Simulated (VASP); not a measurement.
# C11O in VASP: notebook, part 2 of 2

VASP 6.6.1.

## (4) Single point, PBE+D3(BJ)

Contents of INCAR:

```
PREC = Accurate ; ENCUT = 520
EDIFF = 1E-6 ; ISMEAR = 0
SIGMA = 0.05 ; LREAL = F
LASPH = T ; NELM = 100
ALGO = Normal ; ISIF = 2
LWAVE = F ; LCHARG = F
LDIPOL = T ; IDIPOL = 3
DIPOL = 0.5 0.5 0.322 ; GGA = PE
IVDW = 12 ; NBANDS = 37
```

Contents of KPOINTS:

```
Automatic mesh
0
Gamma
  8 7 1
```

Contents of POSCAR:

```
C11O
1.0
    3.6473242347      0.0000000000      0.0000000000
   -1.6658829406      3.9310150970      0.0000000000
    0.0000000000      0.0000000000     23.1809581692
C O
11 1
Direct
    0.5001799340      0.3333933113      0.1725554212
    0.4998200660      0.6666066887      0.1725554212
    0.5001799340      0.8333933113      0.2257231425
    0.4998200660      0.1666066887      0.2257231425
    0.5000212331      0.3353169669      0.2788716798
    0.4999787669      0.6646830331      0.2788716798
    0.5001286273      0.8366480408      0.3322552327
    0.4998713727      0.1633519592      0.3322552327
    0.4997623703      0.3544335274      0.3809574266
    0.5002376297      0.6455664726      0.3809574266
    0.9997623703      1.1044335274      0.5686114471
    0.9997623703      1.1044335274      0.5190017635
```

Potentials or basis: VASP PAW PBE potentials, release 64 (C, O).

Started as:

```console
> cat potpaw_PBE.64/C/POTCAR potpaw_PBE.64/O/POTCAR > POTCAR
> mpirun -np 1 vasp_std > vasp.out
```

OUTCAR:

```text
PREC = Accurate
   ENCUT = 520
   EDIFF = 1E-6
   ISMEAR = 0
   LREAL = F
   LASPH = T
   NELM = 100
   ISIF = 2
   GGA = PE
   IVDW = 12
 IVDW          = 12

 ion  position               nearest neighbor table
   1  0.500  0.333  0.173-   4 1.42   2 1.42
   2  0.500  0.667  0.173-   3 1.42   1 1.42
   3  0.500  0.833  0.226-   2 1.42   4 1.42   6 1.43
   4  0.500  0.167  0.226-   1 1.42   3 1.42   5 1.43
   5  0.500  0.335  0.279-   6 1.41   4 1.43   8 1.44
   6  0.500  0.665  0.279-   5 1.41   3 1.43   7 1.44
   7  0.500  0.837  0.332-  10 1.39   8 1.40   6 1.44
   8  0.500  0.163  0.332-   9 1.39   7 1.40   5 1.44
   9  0.500  0.354  0.381-  10 1.24   8 1.39
  10  0.500  0.646  0.381-   9 1.24   7 1.39
  11  1.000  0.104  0.569-  12 1.15
  12  1.000  0.104  0.519-  11 1.15

  LATTYP: Found a simple monoclinic cell.
 ALAT       =     3.6473242347
 B/A-ratio  =     6.3556066523
 C/A-ratio  =     1.1705653965
 COS(beta)  =    -0.3901884655

  Lattice vectors:

 A1 = (   3.6473242347,   0.0000000000,   0.0000000000)
 A2 = (   0.0000000000,   0.0000000000, -23.1809581692)
 A3 = (  -1.6658829406,   3.9310150970,   0.0000000000)

Analysis of symmetry for initial positions (statically):
=====================================================================
 Subroutine PRICEL returns:
 Original cell was already a primitive cell.

 Routine SETGRP: Setting up the symmetry group for a
 simple monoclinic supercell.

 Subroutine GETGRP returns: Found  1 space group operations
 (whereof  1 operations were pure point group operations)
 out of a pool of  4 trial point group operations.

The static configuration has the point symmetry C_1 .

Analysis of symmetry for dynamics (positions and initial velocities):
=====================================================================
 Subroutine PRICEL returns:
 Original cell was already a primitive cell.

 Routine SETGRP: Setting up the symmetry group for a
 simple monoclinic supercell.

 Subroutine GETGRP returns: Found  1 space group operations
 (whereof  1 operations were pure point group operations)
 out of a pool of  4 trial point group operations.

The dynamic configuration has the point symmetry C_1 .

 Subroutine INISYM returns: Found  1 space group operations
 (whereof  1 operations are pure point group operations),
 and found     1 'primitive' translations

----------------------------------------------------------------------------------------

                                     Primitive cell

  volume of cell :     332.3613

  direct lattice vectors                    reciprocal lattice vectors
     3.647324235  0.000000000  0.000000000     0.274173596  0.116189102  0.000000000
    -1.665882941  3.931015097  0.000000000     0.000000000  0.254387219  0.000000000
     0.000000000  0.000000000 23.180958169     0.000000000  0.000000000  0.043138855

  length of vectors
     3.647324235  4.269431539 23.180958169     0.297776876  0.254387219  0.043138855

  position of ions in fractional coordinates (direct lattice)
     0.500179934  0.333393311  0.172555421
     0.499820066  0.666606689  0.172555421
     0.500179934  0.833393311  0.225723143
     0.499820066  0.166606689  0.225723143
[... 84 lines left out ...]
   NGXF,Y,Z  is equivalent  to a cutoff of  25.52, 24.92, 25.82 a.u.
 SYSTEM =  unknown system
   PREC   = accura    normal or accurate (medium, high low for compatibility)
   ISTART =      0    job   : 0-new  1-cont  2-samecut
   ICHARG =      2    charge: 1-file 2-atom 10-const
   ISPIN  =      1    spin polarized calculation?
   LNONCOLLINEAR =      F non collinear calculations
   LSORBIT =      F    spin-orbit coupling
   LASPH  =      T    aspherical Exc in radial PAW
   ENCUT  =  520.0 eV  38.22 Ry    6.18 a.u.   6.78  7.94 43.10*2*pi/ulx,y,z
   NELM   =    100;   NELMIN=  2; NELMDL= -5     # of ELM steps
   EDIFF  = 0.1E-05   stopping-criterion for ELM
   LREAL  =      F    real-space projection
   EDIFFG = 0.1E-04   stopping-criterion for IOM
   NSW    =      0    number of steps for IOM
   IBRION =     -1    ionic relax: 0-MD 1-quasi-New 2-CG
   NFREE  =      0    steps in history (QN), initial steepest desc. (CG)
   ISIF   =      2    stress and relaxation
   ISYM   =      2    0-nonsym 1-usesym 2-fastsym
   POTIM  = 0.5000    time-step for ionic-motion
   TEBEG  =    0.0;   TEEND  =   0.0 temperature during run
   PSTRESS=    0.0 pullay stress
   NELECT =      50.0000    total number of electrons
   NUPDOWN=      -1.0000    fix difference up-down
   EMIN   =  10.00;   EMAX   =-10.00  energy-range for DOS
   EFERMI =   0.00;   METHOD = LEGACY
   ISMEAR =     0;   SIGMA  =   0.05  broadening in eV -4-tet -1-fermi 0-gaus
   EFERMI_NEDOS =   21; number of points for ismear=-14 and -15
   IALGO  =     38    algorithm
   IMIX   =      4    mixing-type and parameters
     AMIX     =   0.40;   BMIX     =  1.00
     AMIX_MAG =   1.60;   BMIX_MAG =  1.00
  volume/ion in A,a.u.               =      27.70       186.91
  Fermi-wavevector in a.u.,A,eV,Ry     =   0.870686  1.645357 10.314486  0.758093
  Thomas-Fermi vector in A             =   1.989686
   LORBIT       =      0    0 simple, 1 ext, 2 COOP (PROOUT), +10 PAW based schemes
   GGA     = PE    functional components
   LHFCALC =     F    Hartree Fock is set to
   AEXX    =    0.0000 exact exchange contribution
   IVDW    =    12    specifies the selected vdW correction
   LEPSILON=     F    determine dielectric tensor
   LRPA    =     F    only Hartree local field effects (RPA)
 non-spin polarized calculation
 Gauss-broadening in eV      SIGMA  =   0.05
  energy-cutoff  :      520.00
  volume of cell :      332.36
 maximum number of plane-waves:      8992
   NGX = 13   NGY = 15   NGZ = 87

 dipolmoment           0.000000      0.000000      0.012229 electrons x Angstroem

 number of electron      50.0000002 magnetization

 dipolmoment           0.000000      0.000000     -0.053545 electrons x Angstroem

 Free energy of the ion-electron system (eV)
  ---------------------------------------------------
  ext. energy  EPLUGINS =         0.00000000
  ---------------------------------------------------
  free energy    TOTEN  =       -97.30232495 eV

  energy without entropy =      -97.29915898  energy(sigma->0) =      -97.30074197

 E-fermi :  -2.8573     XC(G=0):  -4.4410

 val. band max:       -2.8579543753   @ k =  -0.1250   0.4286   0.0000
 cond. band min:      -2.7947290586   @ k =  -0.2500   0.4286   0.0000
 fundamental gap:      0.0632253166
 Fermi energy:        -2.8572805671

 k-point     1 :       0.0000    0.0000    0.0000
  band No.  band energies     occupation
      1     -26.7451      2.00000
      2     -21.5758      2.00000
      3     -19.7284      2.00000
      4     -17.0189      2.00000
      5     -16.1568      2.00000
      6     -15.5540      2.00000
[... 949 lines left out ...]
     36       5.2537      0.00000
     37       5.4604      0.00000

 [... further k-points ...]

------------------------ aborting loop because EDIFF is reached ----------------------------------------

 vacuum level on the upper side and lower side of the slab       (xc-potential included)        -0.337         0.324

 Edisp (eV)   -1.27350

 E8    (eV) :    -0.3724

  FORCE on cell =-STRESS in cart. coord.  units (eV):
  Direction    XX          YY          ZZ          XY          YZ          ZX
  --------------------------------------------------------------------------------------
  -------------------------------------------------------------------------------------
  Total       0.05877    -1.49565    -3.59683     0.60619    -0.01243    -0.01375
  in kB       0.28328    -7.20989   -17.33884     2.92219    -0.05991    -0.06630
  external pressure =       -8.09 kB  Pullay stress =        0.00 kB

 VOLUME and BASIS-vectors are now :
 -----------------------------------------------------------------------------
  energy-cutoff  :      520.00
  volume of cell :      332.36
      direct lattice vectors                 reciprocal lattice vectors
     3.647324235  0.000000000  0.000000000     0.274173596  0.116189102  0.000000000
    -1.665882941  3.931015097  0.000000000     0.000000000  0.254387219  0.000000000
     0.000000000  0.000000000 23.180958169     0.000000000  0.000000000  0.043138855

 POSITION                                       TOTAL-FORCE (eV/Angst)
 -----------------------------------------------------------------------------------
      1.26892      1.31057      4.00000        -2.625638      6.141781      1.135674
      0.71252      2.62044      4.00000         2.625760     -6.141605      1.135513
      0.43598      3.27608      5.23248        -0.161182      0.381636     -1.175284
      1.54546      0.65493      5.23248         0.161111     -0.382298     -1.175318
      1.26514      1.31814      6.46451         0.006131     -0.006061      0.001581
      0.71630      2.61288      6.46451        -0.007137      0.007562      0.000997
      0.43037      3.28888      7.70199        -0.004250      0.017243      0.012163
      1.55107      0.64214      7.70199         0.007113     -0.020217      0.016699
      1.23235      1.39328      8.83096         0.032146     -0.058307      0.031312
      0.74909      2.53773      8.83096        -0.029468      0.065185      0.043302
      3.47248      0.41053     13.18096         0.000716      0.000929     -0.728649
      3.47248      0.41053     12.03096        -0.005304     -0.005848      0.702011
 -----------------------------------------------------------------------------------
    total drift:                               -0.000295     -0.000189      0.001513

  FREE ENERGIE OF THE ION-ELECTRON SYSTEM (eV)
  ---------------------------------------------------
  free  energy   TOTEN  =       -98.5758254067 eV

  energy  without entropy=      -98.5726594304  energy(sigma->0) =      -98.57424242

 vacuum level on the upper side and lower side of the slab         2.999         3.675
```

Wall time 14 min (1 thread of Oxide Virtual Turin-like, shared host); peak memory 0.51 GiB.

Results:

```yaml
Free_energy: -98.5758 eV
Largest_force: 6.775 eV/Å
Band_gap_on_the_k_mesh: zero (bands 25 and 26 overlap by 0.73 eV)
Dispersion_energy_per_atom: -0.106 eV
```

Forces in eV/Å, atoms in the order of the input:
```
C   -2.626  6.142  1.136
C    2.626 -6.142  1.136
C   -0.161  0.382 -1.175
C    0.161 -0.382 -1.175
C    0.006 -0.006  0.002
C   -0.007  0.008  0.001
C   -0.004  0.017  0.012
C    0.007 -0.020  0.017
C    0.032 -0.058  0.031
C   -0.029  0.065  0.043
C    0.001  0.001 -0.729
O   -0.005 -0.006  0.702
```

## (5) Single point, PBE+D3(BJ)

Contents of INCAR:

```
SYSTEM = C11O
PREC = Accurate ; ENCUT = 520
EDIFF = 1E-6 ; ISMEAR = 0
SIGMA = 0.05 ; LREAL = .False.
LASPH = .True. ; NELM = 60
ALGO = Normal ; ISIF = 2
LWAVE = .False. ; LCHARG = .False.
LDIPOL = .True. ; IDIPOL = 3
DIPOL = 0.5 0.5 0.322 ; GGA = PE
IVDW = 12 ; NBANDS = 37
```

Contents of KPOINTS:

```
Automatic mesh
0
Gamma
  8 7 1
  0 0 0
```

POSCAR, as its differences from that of step 4:

```diff
@@ -18,3 +18,3 @@
     0.5002376297      0.6455664726      0.3809574266
-    0.9997623703      1.1044335274      0.5686114471
-    0.9997623703      1.1044335274      0.5190017635
+    1.2497623703      0.8544335274      0.5686114471
+    1.2497623703      0.8544335274      0.5190017635
```

Potentials or basis: VASP PAW PBE potentials, release 64 (C, O).

Started as:

```console
> cat potpaw_PBE.64/C/POTCAR potpaw_PBE.64/O/POTCAR > POTCAR
> mpirun -np 1 vasp_std > vasp.out
```

OUTCAR:

```text
SYSTEM = C11O
   PREC = Accurate
   ENCUT = 520
   EDIFF = 1E-6
   ISMEAR = 0
   LREAL = .False.
   LASPH = .True.
   NELM = 60
   ISIF = 2
   GGA = PE
   IVDW = 12
 IVDW          = 12

 ion  position               nearest neighbor table
   1  0.500  0.333  0.173-   4 1.42   2 1.42
   2  0.500  0.667  0.173-   3 1.42   1 1.42
   3  0.500  0.833  0.226-   2 1.42   4 1.42   6 1.43
   4  0.500  0.167  0.226-   1 1.42   3 1.42   5 1.43
   5  0.500  0.335  0.279-   6 1.41   4 1.43   8 1.44
   6  0.500  0.665  0.279-   5 1.41   3 1.43   7 1.44
   7  0.500  0.837  0.332-  10 1.39   8 1.40   6 1.44
   8  0.500  0.163  0.332-   9 1.39   7 1.40   5 1.44
   9  0.500  0.354  0.381-  10 1.24   8 1.39
  10  0.500  0.646  0.381-   9 1.24   7 1.39
  11  0.250  0.854  0.569-  12 1.15
  12  0.250  0.854  0.519-  11 1.15

  LATTYP: Found a simple monoclinic cell.
 ALAT       =     3.6473242347
 B/A-ratio  =     6.3556066523
 C/A-ratio  =     1.1705653965
 COS(beta)  =    -0.3901884655

  Lattice vectors:

 A1 = (   3.6473242347,   0.0000000000,   0.0000000000)
 A2 = (   0.0000000000,   0.0000000000, -23.1809581692)
 A3 = (  -1.6658829406,   3.9310150970,   0.0000000000)

Analysis of symmetry for initial positions (statically):
=====================================================================
 Subroutine PRICEL returns:
 Original cell was already a primitive cell.

 Routine SETGRP: Setting up the symmetry group for a
 simple monoclinic supercell.

 Subroutine GETGRP returns: Found  1 space group operations
 (whereof  1 operations were pure point group operations)
 out of a pool of  4 trial point group operations.

The static configuration has the point symmetry C_1 .

Analysis of symmetry for dynamics (positions and initial velocities):
=====================================================================
[... 167 lines left out ...]

 dipolmoment           0.000000      0.000000      0.012146 electrons x Angstroem

 number of electron      50.0000002 magnetization

 dipolmoment           0.000000      0.000000     -0.055099 electrons x Angstroem

 Free energy of the ion-electron system (eV)
  ---------------------------------------------------
  ext. energy  EPLUGINS =         0.00000000
  ---------------------------------------------------
  free energy    TOTEN  =       -97.30171328 eV

  energy without entropy =      -97.29858733  energy(sigma->0) =      -97.30015030

 E-fermi :  -2.8487     XC(G=0):  -4.4397

 val. band max:       -2.8494348151   @ k =  -0.1250   0.4286   0.0000
 cond. band min:      -2.7854285575   @ k =  -0.2500   0.4286   0.0000
 fundamental gap:      0.0640062576
 Fermi energy:        -2.8487312191

 k-point     1 :       0.0000    0.0000    0.0000
  band No.  band energies     occupation
      1     -26.7574      2.00000
      2     -21.5684      2.00000
      3     -19.7210      2.00000
      4     -17.0118      2.00000
      5     -16.1494      2.00000
      6     -15.5468      2.00000
[... 949 lines left out ...]
     36       5.2582      0.00000
     37       5.4509      0.00000

 [... further k-points ...]

------------------------ aborting loop because EDIFF is reached ----------------------------------------

 vacuum level on the upper side and lower side of the slab       (xc-potential included)        -0.347         0.333

 Edisp (eV)   -1.27373

 E8    (eV) :    -0.3725

  FORCE on cell =-STRESS in cart. coord.  units (eV):
  Direction    XX          YY          ZZ          XY          YZ          ZX
  --------------------------------------------------------------------------------------
  -------------------------------------------------------------------------------------
  Total       0.06432    -1.49908    -3.58904     0.59135     0.00728    -0.01268
  in kB       0.31005    -7.22643   -17.30130     2.85065     0.03511    -0.06112
  external pressure =       -8.07 kB  Pullay stress =        0.00 kB

 VOLUME and BASIS-vectors are now :
 -----------------------------------------------------------------------------
  energy-cutoff  :      520.00
  volume of cell :      332.36
      direct lattice vectors                 reciprocal lattice vectors
     3.647324235  0.000000000  0.000000000     0.274173596  0.116189102  0.000000000
    -1.665882941  3.931015097  0.000000000     0.000000000  0.254387219  0.000000000
     0.000000000  0.000000000 23.180958169     0.000000000  0.000000000  0.043138855

 POSITION                                       TOTAL-FORCE (eV/Angst)
 -----------------------------------------------------------------------------------
      1.26892      1.31057      4.00000        -2.626020      6.142898      1.135641
      0.71252      2.62044      4.00000         2.626260     -6.142904      1.135814
      0.43598      3.27608      5.23248        -0.161186      0.383138     -1.175354
      1.54546      0.65493      5.23248         0.160443     -0.382359     -1.175375
      1.26514      1.31814      6.46451         0.007280     -0.008446      0.001001
      0.71630      2.61288      6.46451        -0.006816      0.005414      0.001956
      0.43037      3.28888      7.70199        -0.010949      0.023202      0.018939
      1.55107      0.64214      7.70199         0.008700     -0.016628      0.010892
      1.23235      1.39328      8.83096         0.025516     -0.058806      0.046728
      0.74909      2.53773      8.83096        -0.017520      0.051321      0.023467
     -0.51242      3.35879     13.18096         0.001181     -0.000656     -0.727726
     -0.51242      3.35879     12.03096        -0.006890      0.003827      0.704018
 -----------------------------------------------------------------------------------
    total drift:                               -0.000292     -0.000196      0.001499

  FREE ENERGIE OF THE ION-ELECTRON SYSTEM (eV)
  ---------------------------------------------------
  free  energy   TOTEN  =       -98.5754387165 eV

  energy  without entropy=      -98.5723127680  energy(sigma->0) =      -98.57387574

 vacuum level on the upper side and lower side of the slab         2.986         3.682
```

OSZICAR:

```text
N       E                     dE             d eps       ncg     rms          rms(c)
DAV:   1     0.372879141224E+03    0.37288E+03   -0.20882E+04  2154   0.109E+03
DAV:   2    -0.513268341873E+02   -0.42421E+03   -0.40748E+03  3084   0.257E+02
DAV:   3    -0.103125929005E+03   -0.51799E+02   -0.51046E+02  2658   0.951E+01
[... 14 lines left out ...]
DAV:  18    -0.973016433123E+02   -0.48392E-04   -0.72398E-06  2191   0.124E-02    0.347E-03
DAV:  19    -0.973016803607E+02   -0.37048E-04   -0.29425E-06  2016   0.717E-03    0.191E-03
DAV:  20    -0.973017001592E+02   -0.19799E-04   -0.94189E-07  2064   0.407E-03    0.111E-03
DAV:  21    -0.973017122156E+02   -0.12056E-04   -0.73039E-07  2040   0.304E-03    0.473E-04
DAV:  22    -0.973017134157E+02   -0.12000E-05   -0.10548E-07  1822   0.125E-03    0.287E-04
DAV:  23    -0.973017132757E+02    0.14001E-06   -0.59262E-08  1585   0.788E-04
   1 F= -.98575439E+02 E0= -.98573876E+02  d E =-.312595E-02
```

Wall time 11 min (1 thread of Oxide Virtual Turin-like, shared host); peak memory 0.5 GiB.

What came out:

```yaml
Free_energy: -98.5754 eV
Largest_force: 6.777 eV/Å
Band_gap_on_the_k_mesh: zero (bands 25 and 26 overlap by 0.73 eV)
Dispersion_energy_per_atom: -0.106 eV
```

Forces in eV/Å, atoms in the order of the input:
```
C   -2.626  6.143  1.136
C    2.626 -6.143  1.136
C   -0.161  0.383 -1.175
C    0.160 -0.382 -1.175
C    0.007 -0.008  0.001
C   -0.007  0.005  0.002
C   -0.011  0.023  0.019
C    0.009 -0.017  0.011
C    0.026 -0.059  0.047
C   -0.018  0.051  0.023
C    0.001 -0.001 -0.728
O   -0.007  0.004  0.704
```

Levels at points of the mesh, in eV from the Fermi level:
```tsv
k point	band 22	band 23	band 24	band 25	band 26	band 27	band 28	band 29
(0.00, 0.00, 0.00)	-1.46	-1.38	-1.33	0.62	0.68	1.27	1.75	2.24
(0.50, 0.00, 0.00)	-1.75	-1.07	-0.76	0.08	1.12	1.29	1.93	2.09
```

## (6) The runs side by side

| cell | gap on the mesh (eV) | largest force (eV/Å) |
| --- | --- | --- |
| as given, atomic positions A | none | 6.78 |
| as given, atomic positions B | none | 6.78 |
| as given, atomic positions C | none | 6.78 |
| as given, atomic positions D | none | 6.78 |

Alike in all rows: task single point; level PBE+D3(BJ); potentials or basis VASP PAW PBE potentials, release 64 (C, O); no spin polarisation; k mesh 8 × 7 × 1; cutoff (eV) 520; smearing gaussian 0.05 eV.

Total energies depend on the potentials used, so only differences within one code and one set of settings carry meaning.

The gap in the log of VASP goes by the Fermi energy; the results here count the filled bands.